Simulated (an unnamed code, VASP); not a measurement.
## Ge8H: VASP beside the unnamed code

```
Ge H
1.0
     3.97503    0.00000    0.00000
    -1.98752    3.44248    0.00000
     0.00000    0.00000   30.71010
Ge H
8 1
Direct
  0.00000 0.00000 0.24719
  0.66667 0.33333 0.27236
  0.66667 0.33333 0.35128
  0.33333 0.66667 0.37765
  0.33333 0.66667 0.45685
  0.00000 0.00000 0.48329
  0.00000 0.00000 0.56264
  0.66667 0.33333 0.58910
  0.00000 0.00000 0.19679
```

Alike in both runs: task single point; functional LDA; k mesh 12 × 12 × 1; occupations gaussian, width 0.05 eV; no spin polarisation.

|  | VASP | unnamed code |
| --- | --- | --- |
| version | VASP 6.6.1 | unnamed code |
| potentials or method | VASP PAW LDA potentials, release 64 (Ge_d, H) | scalar-relativistic, plane waves, PAW |
| plane-wave cutoff (eV) | 410 | 420 |
| valence electrons in the cell | 113 | 113 |

The unnamed code gave:

```
gap on the k mesh at the Fermi level (eV) : none
rms of the force components (eV/Å)        : 0.075
```

Which values does VASP return?

gap on the k mesh at the Fermi level (eV): none; rms of the force components (eV/Å): 0.077.

The unnamed code warns that its potentials were made for another functional, while VASP's fit it. LDA's correlation is that of Perdew and Zunger in VASP and of Perdew and Wang (1992) in the unnamed code. Atom by atom the forces differ by 0.006 eV/Å (rms over components). A gap of «none» marks a metal or a gap that the smearing closes. The unnamed code's warnings: xc potential rough in thin density.

Cost of the runs:

- unnamed code: 32 s of wall time on 2 threads of an AMD EPYC 7R13 (Zen 3), started by `dft run input.yaml --threads 2 --pin off --max-ram 22528MiB --backend cpu --events-out ev --progress --plain --runs-dir out`.

Each time is that of a single run on a shared host, so it is rough. A run may also have computed things that aren't shown. The unnamed code was a development build. These times show the scale of the cost.
